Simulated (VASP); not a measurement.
# MgB2 in VASP: single point with LDA

Aim: the single point of MgB2 with LDA.

All numbers are computed with VASP 6.6.1; they aren't measurements. Logs are shortened: lines on timing, memory, paths and dates and some standing lists are left out, and cuts for length are marked.

### Step 1. The cell of the first run

The cell holds a slab with vacuum, 12 atoms: a = 4.683 Å, b = 3.085 Å, c = 20.160 Å, α = 90.00°, β = 90.00°, γ = 109.23°.

### Step 2. Single point, LDA

File INCAR:

```
SYSTEM = MgB2
PREC     = Accurate       ! precision mode
ENCUT    = 520            ! plane-wave cutoff, eV
EDIFF    = 1E-6           ! SCF threshold, eV
ISMEAR   = -1             ! smearing method
SIGMA    = 0.15           ! smearing width, eV
LREAL    = .FALSE.        ! projectors in reciprocal space
LASPH    = .TRUE.         ! aspherical terms in the spheres
NELM     = 120            ! most SCF steps
ALGO     = Normal         ! electronic algorithm
ISIF     = 2              ! what is computed and relaxed
LWAVE    = .FALSE.        ! write WAVECAR
LCHARG   = .FALSE.        ! write CHGCAR
LDIPOL   = .TRUE.       
IDIPOL   = 3            
DIPOL    = 0.5 0.5 0.491
NBANDS   = 28             ! bands
GGA_COMPAT= .FALSE.      
NELMDL   = -8
```

File KPOINTS:

```
regular mesh
0
G
  6 6 1
  0 0 0
```

File POSCAR:

```
MgB2
1.0
    4.6828147518      0.0000000000      0.0000000000
   -1.0161863649      2.9128320020      0.0000000000
    0.0000000000      0.0000000000     20.1603304237
Mg B
4 8
Direct
    0.0000000000      0.0000000000      0.2976141697
    0.3651212475      0.6825606237      0.4032067860
    0.7302424950      0.3651212475      0.5087994023
    0.0953637424      0.0476818712      0.6143920186
    0.8042675845      0.4021342923      0.3856079814
    0.5608536630      0.2804263315      0.3152129743
    0.1693888320      0.0846949160      0.4912005977
    0.9259749104      0.9629869552      0.4208055906
    0.5345100795      0.7672555397      0.5967932140
    0.2910961579      0.6455475790      0.5263982069
    0.8996313270      0.4498161635      0.7023858303
    0.6562174054      0.3281082027      0.6319908232
```

Potentials or basis: VASP PAW LDA potentials, release 64 (Mg, B).

On the command line:

```console
$ cat potpaw_LDA.64/Mg/POTCAR potpaw_LDA.64/B/POTCAR > POTCAR
$ mpirun -np 1 vasp_std > vasp.out
```

OUTCAR:

```text
SYSTEM = MgB2
   PREC = Accurate
   ENCUT = 520
   EDIFF = 1E-6
   ISMEAR = -1
   LREAL = .FALSE.
   LASPH = .TRUE.
   NELM = 120
   ISIF = 2
   NELMDL = -8

 ion  position               nearest neighbor table
   1  0.000  0.000  0.298-   5 2.51   6 2.51   6 2.51   5 2.51   6 2.51   8 2.51   2 3.09   2 3.09
                             2 3.52
   2  0.365  0.683  0.403-   5 2.51   7 2.51   6 2.51   8 2.51   6 2.51   8 2.51   7 2.51   5 2.51
                             8 2.51   5 2.51  10 2.51   1 3.09   3 3.09   3 3.09   1 3.09   3 3.52
   3  0.730  0.365  0.509-   8 2.51   7 2.51   9 2.51  10 2.51   8 2.51   9 2.51  10 2.51   7 2.51
                            10 2.51   7 2.51   5 2.51  12 2.51   4 3.08   4 3.08   2 3.09   2 3.09
   4  0.095  0.048  0.614-  11 2.51  12 2.51  10 2.51   9 2.51  11 2.51  10 2.51   9 2.51  12 2.51
                             9 2.51  12 2.51   7 2.51   3 3.08   3 3.08   3 3.52
   5  0.804  0.402  0.386-   6 1.78   8 1.78   8 1.78   2 2.51   1 2.51   1 2.51   2 2.51   2 2.51
                             3 2.51
   6  0.561  0.280  0.315-   5 1.78   1 2.51   2 2.51   2 2.51   1 2.51   1 2.51
   7  0.169  0.085  0.491-   8 1.78  10 1.78  10 1.78   2 2.51   3 2.51   3 2.51   2 2.51   3 2.51
                             4 2.51
   8  0.926  0.963  0.421-   7 1.78   5 1.78   5 1.78   3 2.51   2 2.51   3 2.51   2 2.51   2 2.51
                             1 2.51
   9  0.535  0.767  0.597-  10 1.78  12 1.78  12 1.78   3 2.51   4 2.51   3 2.51   4 2.51   4 2.51

  10  0.291  0.646  0.526-   9 1.78   7 1.78   7 1.78   4 2.51   3 2.51   4 2.51   3 2.51   3 2.51
                             2 2.51
  11  0.900  0.450  0.702-  12 1.78   4 2.51   4 2.51
  12  0.656  0.328  0.632-  11 1.78   9 1.78   9 1.78   4 2.51   4 2.51   4 2.51   3 2.51

  Warning from LATTYP: Monoclinic adjustment (A1->A3, A2->A1, A3->A2)!
  LATTYP: Found a base centered orthorhombic cell.
 ALAT       =     3.0850000000
 B/A-ratio  =     2.8664348417
 C/A-ratio  =     6.5349531357

  Lattice vectors:

 A1 = (   3.6666283869,   2.9128320020,   0.0000000000)
 A2 = (  -4.6828147518,   0.0000000000,   0.0000000000)
 A3 = (   0.0000000000,   0.0000000000,  20.1603304237)

Analysis of symmetry for initial positions (statically):
=====================================================================
 Subroutine PRICEL returns:
 Original cell was already a primitive cell.

 Routine SETGRP: Setting up the symmetry group for a
 base centered orthorhombic supercell.

 Subroutine GETGRP returns: Found  2 space group operations
 (whereof  2 operations were pure point group operations)
 out of a pool of  8 trial point group operations.

The static configuration has the point symmetry C_1h.

Analysis of symmetry for dynamics (positions and initial velocities):
=====================================================================
 Subroutine PRICEL returns:
 Original cell was already a primitive cell.

 Routine SETGRP: Setting up the symmetry group for a
 base centered orthorhombic supercell.

 Subroutine GETGRP returns: Found  2 space group operations
 (whereof  2 operations were pure point group operations)
 out of a pool of  8 trial point group operations.

The dynamic configuration has the point symmetry C_1h.

 Subroutine INISYM returns: Found  2 space group operations
 (whereof  2 operations are pure point group operations),
 and found     1 'primitive' translations

----------------------------------------------------------------------------------------

                                     Primitive cell

  volume of cell :     274.9920

  direct lattice vectors                    reciprocal lattice vectors
     4.682814752  0.000000000  0.000000000     0.213546778  0.074499087  0.000000000
    -1.016186365  2.912832002  0.000000000     0.000000000  0.343308505  0.000000000
     0.000000000  0.000000000 20.160330424     0.000000000  0.000000000  0.049602362

  length of vectors
     4.682814752  3.085000000 20.160330424     0.226168831  0.343308505  0.049602362

  position of ions in fractional coordinates (direct lattice)
     0.000000000  0.000000000  0.297614170
     0.365121247  0.682560624  0.403206786
     0.730242495  0.365121247  0.508799402
     0.095363742  0.047681871  0.614392019
[... 44 lines left out ...]

 Subroutine IBZKPT returns following result:
 ===========================================

 Found     13 irreducible k-points:

 Following reciprocal coordinates:
            Coordinates               Weight
  0.000000  0.000000  0.000000      1.000000
  0.166667  0.000000  0.000000      2.000000
  0.333333 -0.000000  0.000000      2.000000
  0.500000  0.000000  0.000000      1.000000
  0.000000  0.166667  0.000000      4.000000
  0.166667  0.166667  0.000000      4.000000
  0.333333  0.166667  0.000000      4.000000
  0.000000  0.333333  0.000000      4.000000
  0.166667  0.333333  0.000000      4.000000
  0.333333  0.333333  0.000000      2.000000
 -0.166667  0.333333  0.000000      2.000000
  0.000000  0.500000  0.000000      2.000000
  0.166667  0.500000  0.000000      4.000000
   k-points           NKPTS =     13   k-points in BZ     NKDIM =     13   number of bands    NBANDS=     28
   number of dos      NEDOS =    301   number of ions     NIONS =     12
   total plane-waves  NPLWV = 129600
   dimension x,y,z NGX =    36 NGY =   24 NGZ =  150
   dimension x,y,z NGXF=    72 NGYF=   48 NGZF=  300
   ions per type =               4   8
   NGX,Y,Z   is equivalent  to a cutoff of  12.78, 12.93, 12.37 a.u.
   NGXF,Y,Z  is equivalent  to a cutoff of  25.56, 25.87, 24.74 a.u.
 SYSTEM =  MgB2
   PREC   = accura    normal or accurate (medium, high low for compatibility)
   ISTART =      0    job   : 0-new  1-cont  2-samecut
   ICHARG =      2    charge: 1-file 2-atom 10-const
   ISPIN  =      1    spin polarized calculation?
   LNONCOLLINEAR =      F non collinear calculations
   LSORBIT =      F    spin-orbit coupling
   LASPH  =      T    aspherical Exc in radial PAW
   ENCUT  =  520.0 eV  38.22 Ry    6.18 a.u.   8.71  5.74 37.48*2*pi/ulx,y,z
   NELM   =    120;   NELMIN=  2; NELMDL= -8     # of ELM steps
   EDIFF  = 0.1E-05   stopping-criterion for ELM
   LREAL  =      F    real-space projection
   EDIFFG = 0.1E-04   stopping-criterion for IOM
   NSW    =      0    number of steps for IOM
   IBRION =     -1    ionic relax: 0-MD 1-quasi-New 2-CG
   NFREE  =      0    steps in history (QN), initial steepest desc. (CG)
   ISIF   =      2    stress and relaxation
   ISYM   =      2    0-nonsym 1-usesym 2-fastsym
   POTIM  = 0.5000    time-step for ionic-motion
   TEBEG  =    0.0;   TEEND  =   0.0 temperature during run
   PSTRESS=    0.0 pullay stress
   NELECT =      32.0000    total number of electrons
   NUPDOWN=      -1.0000    fix difference up-down
   EMIN   =  10.00;   EMAX   =-10.00  energy-range for DOS
   EFERMI =   0.00;   METHOD = LEGACY
   ISMEAR =    -1;   SIGMA  =   0.15  broadening in eV -4-tet -1-fermi 0-gaus
   EFERMI_NEDOS =   21; number of points for ismear=-14 and -15
   IALGO  =     38    algorithm
   IMIX   =      4    mixing-type and parameters
     AMIX     =   0.40;   BMIX     =  1.00
     AMIX_MAG =   1.60;   BMIX_MAG =  1.00
  volume/ion in A,a.u.               =      22.92       154.64
  Fermi-wavevector in a.u.,A,eV,Ry     =   0.799254  1.510371  8.691496  0.638807
  Thomas-Fermi vector in A             =   1.906322
   LORBIT       =      0    0 simple, 1 ext, 2 COOP (PROOUT), +10 PAW based schemes
   GGA     = CA    functional components
   LHFCALC =     F    Hartree Fock is set to
   AEXX    =    0.0000 exact exchange contribution
   IVDW    =     0    specifies the selected vdW correction
   LEPSILON=     F    determine dielectric tensor
   LRPA    =     F    only Hartree local field effects (RPA)
 non-spin polarized calculation
  energy-cutoff  :      520.00
  volume of cell :      274.99
 maximum number of plane-waves:      7428
 NGX is ok and might be reduce to    36

 dipolmoment           0.000000      0.000000     -0.142783 electrons x Angstroem

 number of electron      32.0000000 magnetization

 dipolmoment           0.000000      0.000000      0.151693 electrons x Angstroem

 Free energy of the ion-electron system (eV)
  ---------------------------------------------------
  ext. energy  EPLUGINS =         0.00000000
  ---------------------------------------------------
  free energy    TOTEN  =       -61.44789740 eV

  energy without entropy =      -61.07326657  energy(sigma->0) =      -61.26058198

 E-fermi :  -0.6284     XC(G=0):  -5.9214

 val. band max:       -0.6326807044   @ k =   0.1667   0.5000   0.0000
 cond. band min:      -0.6091371463   @ k =   0.5000   0.0000   0.0000
 fundamental gap:      0.0235435581
 Fermi energy:        -0.6283856275

 k-point     1 :       0.0000    0.0000    0.0000
  band No.  band energies     occupation
      1     -12.6100      2.00000
      2     -11.4919      2.00000
      3      -9.9271      2.00000
      4      -8.1220      2.00000
      5      -6.6870      2.00000
      6      -5.1308      2.00000
[... 392 lines left out ...]
     27       5.5940      0.00000
     28       5.7728      0.00000

------------------------ aborting loop because EDIFF is reached ----------------------------------------

 vacuum level on the upper side and lower side of the slab       (xc-potential included)         0.800        -1.115

  FORCE on cell =-STRESS in cart. coord.  units (eV):
  Direction    XX          YY          ZZ          XY          YZ          ZX
  --------------------------------------------------------------------------------------
  -------------------------------------------------------------------------------------
  Total       -9.5543208     -8.7771344     -8.1524474     -0.3087051     -1.1011970     -3.1565094
  in kB      -55.6660420    -51.1379447    -47.4983503     -1.7985988     -6.4158697    -18.3906723
  external PRESSURE =     -51.4341123 kB  Pullay stress =       0.0000000 kB

 VOLUME and BASIS-vectors are now :
 -----------------------------------------------------------------------------
  energy-cutoff  :      520.00
  volume of cell :      274.99
      direct lattice vectors                 reciprocal lattice vectors
     4.682814752  0.000000000  0.000000000     0.213546778  0.074499087  0.000000000
    -1.016186365  2.912832002  0.000000000     0.000000000  0.343308505  0.000000000
     0.000000000  0.000000000 20.160330424     0.000000000  0.000000000  0.049602362

 POSITION                                       TOTAL-FORCE (eV/Angst)
 -----------------------------------------------------------------------------------
      0.00000      0.00000      6.00000         0.016851      0.005879      0.188157
      1.01619      1.98818      8.12878        -0.065253     -0.022764     -0.163738
      3.04856      1.06354     10.25756         0.011664      0.004069      0.024244
      0.39812      0.13889     12.38635         0.308551      0.107643      0.421900
      3.35759      1.17135      7.77398        -0.386175     -0.134723     -0.642336
      2.34141      0.81683      6.35480         0.507359      0.177000      1.213061
      0.70715      0.24670      9.90277        -0.000831     -0.000290      0.153827
      3.35759      2.80502      8.48358         0.082230      0.028687     -0.086471
      1.72334      2.23489     12.03155         0.322924      0.112657      0.661145
      0.70715      1.88037     10.61236        -0.091912     -0.032065     -0.114569
      3.75571      1.31024     14.16033        -1.057731     -0.369006     -1.798673
      2.73953      0.95572     12.74114         0.352323      0.122913      0.143452
 -----------------------------------------------------------------------------------
    total drift:                                0.000016      0.000027      0.000140

  FREE ENERGIE OF THE ION-ELECTRON SYSTEM (eV)
  ---------------------------------------------------
  free  energy   TOTEN  =       -61.4478973955 eV

  energy  without entropy=      -61.0732665700  energy(sigma->0) =      -61.26058198

 vacuum level on the upper side and lower side of the slab         5.396         3.364
```

It took 1.8 min on 1 thread of Intel Xeon 8481C, shared host; peak memory 0.32 GiB.

Results:

- Free energy: -61.4479 eV
- Largest force: 2.119 eV/Å
- Band gap on the k mesh: zero (bands 16 and 17 overlap by 0.54 eV)

Forces in eV/Å, atoms in the order of the input:
```
Mg   0.017  0.006  0.188
Mg  -0.065 -0.023 -0.164
Mg   0.012  0.004  0.024
Mg   0.309  0.108  0.422
B   -0.386 -0.135 -0.642
B    0.507  0.177  1.213
B   -0.001  0.000  0.154
B    0.082  0.029 -0.086
B    0.323  0.113  0.661
B   -0.092 -0.032 -0.115
B   -1.058 -0.369 -1.799
B    0.352  0.123  0.143
```

The gap in the log of VASP goes by the Fermi energy; the results here count the filled bands.